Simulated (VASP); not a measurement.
Here is a VASP 6.6.1 calculation.

Contents of INCAR:

```
SYSTEM = Sc3Si2
PREC = Accurate ; ENCUT = 500
EDIFF = 1E-6 ; ISMEAR = 0
SIGMA = 0.1 ; LREAL = .FALSE.
LASPH = .TRUE. ; NELM = 120
ALGO = Normal ; ISIF = 2
LWAVE = .FALSE. ; LCHARG = .FALSE.
GGA = PE ; NBANDS = 52
GGA_COMPAT = .FALSE.
```

The input KPOINTS:

```
Automatic mesh
0
G
  6 6 6
  0 0 0
```

File POSCAR:

```
Sc3Si2
1.0
    3.3679610950      1.9444932448      6.0074083141
   -3.3679610950      1.9444932448      6.0074083141
    0.0000000000     -3.8889864896      6.0074083141
Sc Si
6 4
Direct
    0.5571082050      0.9428917950      0.2500000000
    0.2500000000      0.5571082050      0.9428917950
    0.9428917950      0.2500000000      0.5571082050
    0.4428917950      0.0571082050      0.7500000000
    0.7500000000      0.4428917950      0.0571082050
    0.0571082050      0.7500000000      0.4428917950
    0.3460995417      0.3460995417      0.3460995417
    0.1539004583      0.1539004583      0.1539004583
    0.6539004583      0.6539004583      0.6539004583
    0.8460995417      0.8460995417      0.8460995417
```

Potentials or basis: VASP PAW PBE potentials, release 64 (Sc_sv, Si).

The run is started by

```console
$ cat potpaw_PBE.64/Sc_sv/POTCAR potpaw_PBE.64/Si/POTCAR > POTCAR
$ mpirun -np 1 vasp_std > vasp.out
```

Estimate the largest force.

0.006 eV/Å.

Predict the band gap on the k mesh.

zero (bands 41 and 42 overlap by 0.69 eV).

Predict the pressure.

0.1 GPa.

Forces on the atoms (eV/Å):
```
Sc   0.006  0.000  0.000
Sc  -0.003  0.005  0.000
Sc  -0.003 -0.005  0.000
Sc  -0.006  0.000  0.000
Sc   0.003 -0.005  0.000
Sc   0.003  0.005  0.000
Si   0.000  0.000  0.002
Si   0.000  0.000 -0.002
Si   0.000  0.000 -0.002
Si   0.000  0.000  0.002
```

Run time: the PBE single point behind this (10 atoms in its input) needed 13 min of wall time on one MPI rank of Intel Xeon 8259CL. The host was shared with other jobs.
